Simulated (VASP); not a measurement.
# Be (P6_3/mmc) in VASP: further runs

The runs below take Be through single point, with r2SCAN.

Program: VASP 6.6.1. These are calculated values, not measurements. Logs are shortened: lines on timing, memory, paths and dates and some standing lists are left out, and cuts for length are marked.

## Step 1: The cell of the first run

The structure is hexagonal, space group P6_3/mmc (No. 194). Conventional cell: a = 2.265 Å, b = 2.265 Å, c = 3.561 Å, α = 90.00°, β = 90.00°, γ = 120.00°. Be (site symmetry -6m2) has 12 Be at 2.21 to 2.26 Å within 2.9 Å.

## Step 2: Single point, r2SCAN

POSCAR

```
Be
1.0
    2.2645998697      0.0000000000      0.0000000000
   -1.1322999349      1.9612010165      0.0000000000
    0.0000000000      0.0000000000      3.5612588026
Be
2
Direct
    0.3333333333      0.6666666667      0.2500000000
    0.6666666667      0.3333333333      0.7500000000
```

INCAR.step1

```
  PREC = Accurate
  ENCUT = 520
  ISMEAR = 0
  SIGMA = 0.1
  LREAL = F
  LASPH = T
  NELM = 100
  NBANDS = 9
  GGA = PE
  ALGO = Normal
  EDIFF = 1E-4
  LWAVE = T
  LCHARG = F
```

INCAR.step2

```
  PREC = Accurate
  ENCUT = 520
  EDIFF = 1E-6
  ISMEAR = 0
  SIGMA = 0.1
  LREAL = F
  LASPH = T
  NELM = 100
  ALGO = Normal
  ISIF = 2
  LWAVE = F
  LCHARG = T
  METAGGA = R2SCAN
  LMIXTAU = T
  LELF = T
  LVHAR = T
  NBANDS = 9
  ISTART = 1
```

KPOINTS

```
Automatic mesh
0
Gamma
  16 16 9
```

Potentials or basis: VASP PAW PBE potentials, release 64 (Be).

Run with:

```console
cat potpaw_PBE.64/Be/POTCAR > POTCAR
cp INCAR.step1 INCAR
mpirun -np 1 vasp_std > vasp.out
cp INCAR.step2 INCAR
mpirun -np 1 vasp_std > vasp.out
```

OUTCAR:

```text
PREC = Accurate
   ENCUT = 520
   EDIFF = 1E-6
   ISMEAR = 0
   LREAL = F
   LASPH = T
   NELM = 100
   ISIF = 2
   METAGGA = R2SCAN
   ISTART = 1

 ion  position               nearest neighbor table
   1  0.333  0.667  0.250-   2 2.21   2 2.21   2 2.21   2 2.21   2 2.21   2 2.21
   2  0.667  0.333  0.750-   1 2.21   1 2.21   1 2.21   1 2.21   1 2.21   1 2.21

  LATTYP: Found a hexagonal cell.
 ALAT       =     2.2645998697
 C/A-ratio  =     1.5725775004

  Lattice vectors:

 A1 = (   2.2645998697,   0.0000000000,   0.0000000000)
 A2 = (  -1.1322999349,   1.9612010165,   0.0000000000)
 A3 = (   0.0000000000,   0.0000000000,   3.5612588026)

Analysis of symmetry for initial positions (statically):
=====================================================================
 Subroutine PRICEL returns:
 Original cell was already a primitive cell.

 Routine SETGRP: Setting up the symmetry group for a
 hexagonal supercell.

 Subroutine GETGRP returns: Found 24 space group operations
 (whereof 12 operations were pure point group operations)
 out of a pool of 24 trial point group operations.

The static configuration has the point symmetry D_3d.
 The point group associated with its full space group is D_6h.

Analysis of symmetry for dynamics (positions and initial velocities):
=====================================================================
 Subroutine PRICEL returns:
 Original cell was already a primitive cell.

 Routine SETGRP: Setting up the symmetry group for a
 hexagonal supercell.

 Subroutine GETGRP returns: Found 24 space group operations
 (whereof 12 operations were pure point group operations)
 out of a pool of 24 trial point group operations.

The dynamic configuration has the point symmetry D_3d.
 The point group associated with its full space group is D_6h.

 Subroutine INISYM returns: Found 24 space group operations
 (whereof 12 operations are pure point group operations),
 and found     1 'primitive' translations

----------------------------------------------------------------------------------------

                                     Primitive cell

  volume of cell :      15.8167

  direct lattice vectors                    reciprocal lattice vectors
     2.264599870  0.000000000  0.000000000     0.441579112  0.254945819  0.000000000
    -1.132299935  1.961201017  0.000000000     0.000000000  0.509891639  0.000000000
     0.000000000  0.000000000  3.561258803     0.000000000  0.000000000  0.280799587

  length of vectors
     2.264599870  2.264599870  3.561258803     0.509891639  0.509891639  0.280799587

  position of ions in fractional coordinates (direct lattice)
     0.333333333  0.666666667  0.250000000
     0.666666667  0.333333333  0.750000000

  ion indices of the primitive-cell ions
   primitive index   ion index
                 1           1
                 2           2

----------------------------------------------------------------------------------------

 KPOINTS: Automatic mesh

Automatic generation of k-mesh.
 Grid dimensions read from file:
 generate k-points for:   16   16    9

 Generating k-lattice:

  Cartesian coordinates                     Fractional coordinates (reciprocal lattice)
     0.027598695  0.015934114  0.000000000     0.062500000  0.000000000  0.000000000
     0.000000000  0.031868227  0.000000000     0.000000000  0.062500000  0.000000000
     0.000000000  0.000000000  0.031199954     0.000000000  0.000000000  0.111111111

  Length of vectors
     0.031868227  0.031868227  0.031199954

  Shift w.r.t. Gamma in fractional coordinates (k-lattice)
     0.000000000  0.000000000  0.000000000

 Subroutine IBZKPT returns following result:
 ===========================================

 Found    150 irreducible k-points:

 Following reciprocal coordinates:
            Coordinates               Weight
  0.000000  0.000000  0.000000      1.000000
  0.062500 -0.000000  0.000000      6.000000
  0.125000 -0.000000  0.000000      6.000000
  0.187500  0.000000  0.000000      6.000000
  0.250000 -0.000000  0.000000      6.000000
  0.312500  0.000000  0.000000      6.000000
[... 16 lines left out ...]
  0.187500  0.187500  0.000000      6.000000
  0.250000  0.187500  0.000000     12.000000
 [... further k-points ...]
   k-points           NKPTS =    150   k-points in BZ     NKDIM =    150   number of bands    NBANDS=      9
   number of dos      NEDOS =    301   number of ions     NIONS =      2
   total plane-waves  NPLWV =   9072
   dimension x,y,z NGX =    18 NGY =   18 NGZ =   28
   dimension x,y,z NGXF=    36 NGYF=   36 NGZF=   56
   ions per type =               2
   NGX,Y,Z   is equivalent  to a cutoff of  13.21, 13.21, 13.07 a.u.
   NGXF,Y,Z  is equivalent  to a cutoff of  26.43, 26.43, 26.14 a.u.
 SYSTEM =  unknown system
   PREC   = accura    normal or accurate (medium, high low for compatibility)
   ISTART =      1    job   : 0-new  1-cont  2-samecut
   ICHARG =      0    charge: 1-file 2-atom 10-const
   ISPIN  =      1    spin polarized calculation?
   LNONCOLLINEAR =      F non collinear calculations
   LSORBIT =      F    spin-orbit coupling
   LASPH  =      T    aspherical Exc in radial PAW
   ENCUT  =  520.0 eV  38.22 Ry    6.18 a.u.   4.21  4.21  6.62*2*pi/ulx,y,z
   NELM   =    100;   NELMIN=  2; NELMDL=  0     # of ELM steps
   EDIFF  = 0.1E-05   stopping-criterion for ELM
   LREAL  =      F    real-space projection
[... 7 lines left out ...]
   TEBEG  =    0.0;   TEEND  =   0.0 temperature during run
   PSTRESS=    0.0 pullay stress
   NELECT =       4.0000    total number of electrons
   NUPDOWN=      -1.0000    fix difference up-down
   EMIN   =  10.00;   EMAX   =-10.00  energy-range for DOS
   EFERMI =   0.00;   METHOD = LEGACY
   ISMEAR =     0;   SIGMA  =   0.10  broadening in eV -4-tet -1-fermi 0-gaus
   EFERMI_NEDOS =   21; number of points for ismear=-14 and -15
   IALGO  =     38    algorithm
   IMIX   =      4    mixing-type and parameters
     AMIX     =   0.40;   BMIX     =  1.00
     AMIX_MAG =   1.60;   BMIX_MAG =  1.00
  volume/ion in A,a.u.               =       7.91        53.37
  Fermi-wavevector in a.u.,A,eV,Ry     =   1.035275  1.956386 14.582651  1.071795
  Thomas-Fermi vector in A             =   2.169611
   LORBIT       =      0    0 simple, 1 ext, 2 COOP (PROOUT), +10 PAW based schemes
   METAGGA = R2SCAN    functional components
   LHFCALC =     F    Hartree Fock is set to
   AEXX    =    0.0000 exact exchange contribution
   IVDW    =     0    specifies the selected vdW correction
   LEPSILON=     F    determine dielectric tensor
   LRPA    =     F    only Hartree local field effects (RPA)
 non-spin polarized calculation
 Gauss-broadening in eV      SIGMA  =   0.10
  energy-cutoff  :      520.00
  volume of cell :       15.82
 maximum number of plane-waves:       440
 NGX is ok and might be reduce to    18

 number of electron       4.0000000 magnetization

 Free energy of the ion-electron system (eV)
  ---------------------------------------------------
  ext. energy  EPLUGINS =         0.00000000
  ---------------------------------------------------
  free energy    TOTEN  =        -8.68638443 eV

  energy without entropy =       -8.68569037  energy(sigma->0) =       -8.68603740

 E-fermi :   7.1064     XC(G=0): -11.2598

 val. band max:        7.0892007204   @ k =   0.3125   0.1250   0.0000
 cond. band min:       7.1540669612   @ k =   0.2500   0.2500   0.1111
 fundamental gap:      0.0648662408
 Fermi energy:         7.1064261100

 k-point     1 :       0.0000    0.0000    0.0000
  band No.  band energies     occupation
      1      -5.1123      2.00000
      2       2.3884      2.00000
      3       8.2096      0.00000
      4      24.4290      0.00000
      5      24.4290      0.00000
      6      27.4689      0.00000
      7      27.4689      0.00000
      8      29.8341      0.00000
      9      35.5732      0.00000

 k-point     2 :       0.0625   -0.0000    0.0000
  band No.  band energies     occupation
      1      -4.9910      2.00000
      2       2.5449      2.00000
      3       8.2504      0.00000
      4      23.3808      0.00000
      5      23.6640      0.00000
      6      27.4786      0.00000
      7      27.9005      0.00000
      8      29.5948      0.00000
      9      33.8597      0.00000

 k-point     3 :       0.1250   -0.0000    0.0000
  band No.  band energies     occupation
      1      -4.6270      2.00000
      2       3.0139      2.00000
      3       8.3623      0.00000
      4      20.9792      0.00000
      5      22.2502      0.00000
      6      27.3985      0.00000
      7      28.2133      0.00000
      8      28.7132      0.00000
      9      31.2344      0.00000

 k-point     4 :       0.1875    0.0000    0.0000
  band No.  band energies     occupation
      1      -4.0200      2.00000
      2       3.7936      2.00000
      3       8.4974      0.00000
      4      18.2199      0.00000
      5      20.8377      0.00000
      6      26.8295      0.00000
      7      26.8575      0.00000
      8      27.8917      0.00000
      9      28.8684      0.00000

 k-point     5 :       0.2500   -0.0000    0.0000
  band No.  band energies     occupation
      1      -3.1708      2.00000
      2       4.8801      2.00000
      3       8.5029      0.00000
      4      15.7201      0.00000
      5      19.6040      0.00000
      6      24.1419      0.00000
      7      24.7974      0.00000
      8      27.2385      0.00000
      9      28.0941      0.00000

 k-point     6 :       0.3125    0.0000    0.0000
  band No.  band energies     occupation
      1      -2.0840      2.00000
      2       6.2650      2.00000
      3       7.9977      0.00000
      4      14.0569      0.00000
      5      18.6126      0.00000
      6      21.1102      0.00000
      7      22.3761      0.00000
      8      26.5593      0.00000
      9      27.9812      0.00000
[... 169 lines left out ...]
 k-point    21 :       0.3750    0.1250    0.0000
  band No.  band energies     occupation
      1       1.0935      2.00000
      2       5.3179      2.00000
      3      10.2301      0.00000
      4      12.6444      0.00000
      5      14.7765      0.00000
      6      15.8219      0.00000
      7      20.8919      0.00000
      8      24.6577      0.00000
      9      26.4283      0.00000

 k-point    22 :       0.4375    0.1250    0.0000
  band No.  band energies     occupation
      1       2.1693      2.00000
      2       4.0990      2.00000
      3      11.5195      0.00000
      4      12.8956      0.00000
      5      14.2700      0.00000
      6      14.3796      0.00000
      7      20.5397      0.00000
      8      24.5563      0.00000
      9      26.2474      0.00000

 k-point    23 :       0.1875    0.1875    0.0000
  band No.  band energies     occupation
      1      -1.8282      2.00000
      2       6.5747      2.00000
      3       8.6824      0.00000
      4      12.9846      0.00000
      5      16.1862      0.00000
      6      22.1209      0.00000
      7      24.1977      0.00000
      8      24.9117      0.00000
      9      26.8949      0.00000

 k-point    24 :       0.2500    0.1875    0.0000
  band No.  band energies     occupation
      1      -0.6130      2.00000
      2       8.0923      0.00000
      3       8.2287      0.00000
      4      11.2047      0.00000
      5      15.3038      0.00000
      6      19.8681      0.00000
      7      22.9486      0.00000
      8      24.2573      0.00000
      9      25.0126      0.00000

 [... further k-points ...]

------------------------ aborting loop because EDIFF is reached ----------------------------------------

  FORCE on cell =-STRESS in cart. coord.  units (eV):
  Direction    XX          YY          ZZ          XY          YZ          ZX
  --------------------------------------------------------------------------------------
  -------------------------------------------------------------------------------------
  Total        0.0216722      0.0216722      0.0154104     -0.0000000     -0.0000000      0.0000000
  in kB        2.1953130      2.1953130      1.5610111     -0.0000000     -0.0000000      0.0000000
  external PRESSURE =       1.9838790 kB  Pullay stress =       0.0000000 kB

 VOLUME and BASIS-vectors are now :
 -----------------------------------------------------------------------------
  energy-cutoff  :      520.00
  volume of cell :       15.82
      direct lattice vectors                 reciprocal lattice vectors
     2.264599870  0.000000000  0.000000000     0.441579112  0.254945819  0.000000000
    -1.132299935  1.961201017  0.000000000     0.000000000  0.509891639  0.000000000
     0.000000000  0.000000000  3.561258803     0.000000000  0.000000000  0.280799587

 POSITION                                       TOTAL-FORCE (eV/Angst)
 -----------------------------------------------------------------------------------
     -0.00000      1.30747      0.89031        -0.000000      0.000000      0.000000
      1.13230      0.65373      2.67094         0.000000     -0.000000      0.000000
 -----------------------------------------------------------------------------------
    total drift:                                0.000000     -0.000000      0.000000

  FREE ENERGIE OF THE ION-ELECTRON SYSTEM (eV)
  ---------------------------------------------------
  free  energy   TOTEN  =        -8.6863844310 eV

  energy  without entropy=       -8.6856903665  energy(sigma->0) =       -8.68603740
```

It took 36 s on 1 thread of Intel Xeon 8481C, shared host; peak memory 0.14 GiB.

What came out:

```
Free energy            : -8.6864 eV
Pressure               : 0.2 GPa
Band gap on the k mesh : zero (bands 2 and 3 overlap by 1.70 eV)
```

Levels at points of the mesh, in eV from the Fermi level:
```
           k point  band 1  band 2  band 3  band 4  band 5  band 6
(0.00, 0.00, 0.00)  -12.22   -4.72    1.10   17.32   17.32   20.36
(0.50, 0.00, 0.00)   -5.38   -3.35    3.95    6.80    7.24   10.20
```

Caveat: the PAW data sets were made with another functional, which shifts forces and pressure a little.

(Part 1 of 2 ends here.)

The gap in the log of VASP goes by the Fermi energy; the results here count the filled bands.